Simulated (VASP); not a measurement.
# BrH in VASP: single point with PBE+D3(BJ)

Aim: the single point of BrH with PBE+D3(BJ).

All numbers are computed with VASP 6.6.1; they aren't measurements. Logs are shortened: lines on timing, memory, paths and dates and some standing lists are left out, and cuts for length are marked.

### 1 The cell of the first run

The cell holds a molecule in a box, 2 atoms: a = 7.282 Å, b = 7.282 Å, c = 24.489 Å, α = 90.00°, β = 90.00°, γ = 90.00°.

### 2 Single point, PBE+D3(BJ)

Contents of INCAR:

```
SYSTEM = HBr
PREC = Accurate
ENCUT = 400
EDIFF = 1E-6
ISMEAR = 0
SIGMA = 0.05
LREAL = .FALSE.
LASPH = .TRUE.
NELM = 120
ALGO = Normal
ISIF = 2
LWAVE = .FALSE.
LCHARG = .TRUE.
LDIPOL = .TRUE.
IDIPOL = 3
DIPOL = 0.5 0.5 0.606
GGA = PE
IVDW = 12
LELF = .TRUE.
LVHAR = .TRUE.
LVACPOTAV = .TRUE.
NBANDS = 11
GGA_COMPAT = .FALSE.
NELMDL = -8
```

Contents of KPOINTS:

```
regular mesh
0
G
  2 2 1
  0 0 0
```

Contents of POSCAR:

```
HBr
1.0
    7.2816362033      0.0000000000      0.0000000000
    0.0000000000      7.2816362033      0.0000000000
    0.0000000000      0.0000000000     24.4889943375
Br H
1 1
Direct
    0.3273628679      0.4998829402      0.6430498964
    0.4843460276      0.5006155049      0.5697669516
```

Potentials or basis: VASP PAW PBE potentials, release 64 (Br, H).

On the command line:

```bash
$ cat potpaw_PBE.64/Br/POTCAR potpaw_PBE.64/H/POTCAR > POTCAR
$ mpirun -np 1 vasp_std > vasp.out
```

OUTCAR:

```text
SYSTEM = HBr
   PREC = Accurate
   ENCUT = 400
   EDIFF = 1E-6
   ISMEAR = 0
   LREAL = .FALSE.
   LASPH = .TRUE.
   NELM = 120
   ISIF = 2
   GGA = PE
   IVDW = 12
   NELMDL = -8
 IVDW          = 12

 ion  position               nearest neighbor table
   1  0.327  0.500  0.643-
   2  0.484  0.501  0.570-

  LATTYP: Found a simple tetragonal cell.
 ALAT       =     7.2816362033
 C/A-ratio  =     3.3631169773

  Lattice vectors:

 A1 = (   7.2816362033,   0.0000000000,   0.0000000000)
 A2 = (   0.0000000000,   7.2816362033,   0.0000000000)
 A3 = (   0.0000000000,   0.0000000000,  24.4889943375)

Analysis of symmetry for initial positions (statically):
=====================================================================
 Subroutine PRICEL returns:
 Original cell was already a primitive cell.

 Routine SETGRP: Setting up the symmetry group for a
 simple tetragonal supercell.

 Subroutine GETGRP returns: Found  1 space group operations
 (whereof  1 operations were pure point group operations)
 out of a pool of 16 trial point group operations.

The static configuration has the point symmetry C_1 .

Analysis of symmetry for dynamics (positions and initial velocities):
=====================================================================
 Subroutine PRICEL returns:
 Original cell was already a primitive cell.

 Routine SETGRP: Setting up the symmetry group for a
 simple tetragonal supercell.

 Subroutine GETGRP returns: Found  1 space group operations
 (whereof  1 operations were pure point group operations)
 out of a pool of 16 trial point group operations.

The dynamic configuration has the point symmetry C_1 .

 Subroutine INISYM returns: Found  1 space group operations
 (whereof  1 operations are pure point group operations),
 and found     1 'primitive' translations

----------------------------------------------------------------------------------------

                                     Primitive cell

  volume of cell :    1298.4610

  direct lattice vectors                    reciprocal lattice vectors
     7.281636203  0.000000000  0.000000000     0.137331772  0.000000000  0.000000000
     0.000000000  7.281636203  0.000000000     0.000000000  0.137331772  0.000000000
     0.000000000  0.000000000 24.488994337     0.000000000  0.000000000  0.040834670

  length of vectors
     7.281636203  7.281636203 24.488994337     0.137331772  0.137331772  0.040834670

  position of ions in fractional coordinates (direct lattice)
     0.327362868  0.499882940  0.643049896
     0.484346028  0.500615505  0.569766952

  ion indices of the primitive-cell ions
   primitive index   ion index
[... 67 lines left out ...]
   EFERMI =   0.00;   METHOD = LEGACY
   ISMEAR =     0;   SIGMA  =   0.05  broadening in eV -4-tet -1-fermi 0-gaus
   EFERMI_NEDOS =   21; number of points for ismear=-14 and -15
   IALGO  =     38    algorithm
   IMIX   =      4    mixing-type and parameters
     AMIX     =   0.40;   BMIX     =  1.00
     AMIX_MAG =   1.60;   BMIX_MAG =  1.00
  volume/ion in A,a.u.               =     649.23      4381.22
  Fermi-wavevector in a.u.,A,eV,Ry     =   0.300120  0.567145  1.225506  0.090072
  Thomas-Fermi vector in A             =   1.168158
   LORBIT       =      0    0 simple, 1 ext, 2 COOP (PROOUT), +10 PAW based schemes
   GGA     = PE    functional components
   LHFCALC =     F    Hartree Fock is set to
   AEXX    =    0.0000 exact exchange contribution
   IVDW    =    12    specifies the selected vdW correction
   LEPSILON=     F    determine dielectric tensor
   LRPA    =     F    only Hartree local field effects (RPA)
 non-spin polarized calculation
 Gauss-broadening in eV      SIGMA  =   0.05
  energy-cutoff  :      400.00
  volume of cell :     1298.46
 maximum number of plane-waves:     23619
 NGX is ok and might be reduce to    48

 number of electron       8.0000000 magnetization

 dipolmoment           0.000000      0.000000      0.185391 electrons x Angstroem

 Free energy of the ion-electron system (eV)
  ---------------------------------------------------
  ext. energy  EPLUGINS =         0.00000000
  ---------------------------------------------------
  free energy    TOTEN  =        -3.23305371 eV

  energy without entropy =       -3.23305371  energy(sigma->0) =       -3.23305371

 E-fermi :  -6.7306     XC(G=0):  -0.6490

 val. band max:       -6.9625368226   @ k =   0.5000   0.0000   0.0000
 cond. band min:      -4.9571475744   @ k =   0.0000   0.0000   0.0000
 fundamental gap:      2.0053892482
 Fermi energy:        -6.7306383112

 k-point     1 :       0.0000    0.0000    0.0000
  band No.  band energies     occupation
      1     -19.4313      2.00000
      2      -9.0993      2.00000
      3      -6.9704      2.00000
      4      -6.9634      2.00000
      5      -4.9571      0.00000
      6      -0.4027      0.00000
      7      -0.0626      0.00000
      8       0.2252      0.00000
      9       0.8087      0.00000
     10       0.8968      0.00000
     11       1.4995      0.00000
[... 29 lines left out ...]
 k-point     4 :       0.5000    0.5000    0.0000
  band No.  band energies     occupation
      1     -19.4312      2.00000
      2      -9.0999      2.00000
      3      -6.9770      2.00000
      4      -6.9721      2.00000
      5      -4.9471      0.00000
      6       0.6278      0.00000
      7       0.6597      0.00000
      8       0.9906      0.00000
      9       1.0723      0.00000
     10       1.3118      0.00000
     11       1.3880      0.00000

------------------------ aborting loop because EDIFF is reached ----------------------------------------

 Edisp (eV)   -0.01718

 E8    (eV) :    -0.0053

  FORCE on cell =-STRESS in cart. coord.  units (eV):
  Direction    XX          YY          ZZ          XY          YZ          ZX
  --------------------------------------------------------------------------------------
  -------------------------------------------------------------------------------------
  Total      -2.22793    -0.04491    -5.41476    -0.01008     0.01584     3.39827
  in kB      -2.74905    -0.05542    -6.68130    -0.01243     0.01954     4.19314
  external pressure =       -3.16 kB  Pullay stress =        0.00 kB

 VOLUME and BASIS-vectors are now :
 -----------------------------------------------------------------------------
  energy-cutoff  :      400.00
  volume of cell :     1298.46
      direct lattice vectors                 reciprocal lattice vectors
     7.281636203  0.000000000  0.000000000     0.137331772  0.000000000  0.000000000
     0.000000000  7.281636203  0.000000000     0.000000000  0.137331772  0.000000000
     0.000000000  0.000000000 24.488994337     0.000000000  0.000000000  0.040834670

 POSITION                                       TOTAL-FORCE (eV/Angst)
 -----------------------------------------------------------------------------------
      2.38374      3.63997     15.74765         1.895063      0.008808     -2.994662
      3.52683      3.64530     13.95302        -1.895063     -0.008808      2.994662
 -----------------------------------------------------------------------------------
    total drift:                                0.000147      0.000011     -0.000192

  FREE ENERGIE OF THE ION-ELECTRON SYSTEM (eV)
  ---------------------------------------------------
  free  energy   TOTEN  =        -3.2502345188 eV

  energy  without entropy=       -3.2502345188  energy(sigma->0) =       -3.25023452

 vacuum level on the upper side and lower side of the slab         0.471        -0.162
```

OSZICAR:

```text
N       E                     dE             d eps       ncg     rms          rms(c)
DAV:   1     0.382434650365E+02    0.38243E+02   -0.14944E+03   120   0.294E+02
DAV:   2     0.196884518587E+01   -0.36275E+02   -0.32573E+02   148   0.555E+01
DAV:   3    -0.335581959708E+01   -0.53247E+01   -0.53231E+01   117   0.265E+01
[... 16 lines left out ...]
DAV:  20    -0.323299322375E+01   -0.83202E-04   -0.48160E-06   108   0.707E-03    0.796E-04
DAV:  21    -0.323303790496E+01   -0.44681E-04   -0.20195E-06   105   0.451E-03    0.431E-04
DAV:  22    -0.323304825434E+01   -0.10349E-04   -0.23435E-07   105   0.155E-03    0.349E-04
DAV:  23    -0.323305284612E+01   -0.45918E-05   -0.96985E-08   105   0.102E-03    0.125E-04
DAV:  24    -0.323305371432E+01   -0.86819E-06   -0.14130E-08    91   0.390E-04
   1 F= -.32502345E+01 E0= -.32502345E+01  d E =-.882017E-11
```

Run time: 1.9 min. Hardware: 1 thread of Intel Xeon (Emerald Rapids), shared host; peak memory 0.71 GiB.

Results:

- Free energy: -3.2502 eV
- Largest force: 3.544 eV/Å
- Gap between the frontier levels: 2.01 eV
- Dispersion energy per atom: -0.009 eV

Forces in eV/Å, atoms in the order of the input:
```
Br   1.895  0.009 -2.995
H   -1.895 -0.009  2.995
```

Levels at points of the mesh, in eV from the valence-band top:
| k point | band 1 | band 2 | band 3 | band 4 | band 5 | band 6 | band 7 | band 8 |
| --- | --- | --- | --- | --- | --- | --- | --- | --- |
| (0.00, 0.00, 0.00) | -12.47 | -2.14 | -0.01 | 0.00 | 2.01 | 6.56 | 6.90 | 7.19 |
| (0.50, 0.00, 0.00) | -12.47 | -2.14 | -0.02 | 0.00 | 2.01 | 7.06 | 7.31 | 7.57 |
| (0.00, 0.50, 0.00) | -12.47 | -2.14 | -0.01 | -0.01 | 2.01 | 7.17 | 7.27 | 7.52 |
| (0.50, 0.50, 0.00) | -12.47 | -2.14 | -0.01 | -0.01 | 2.02 | 7.59 | 7.62 | 7.95 |

Caveat: the k points lie up to 0.43 Å⁻¹ apart.
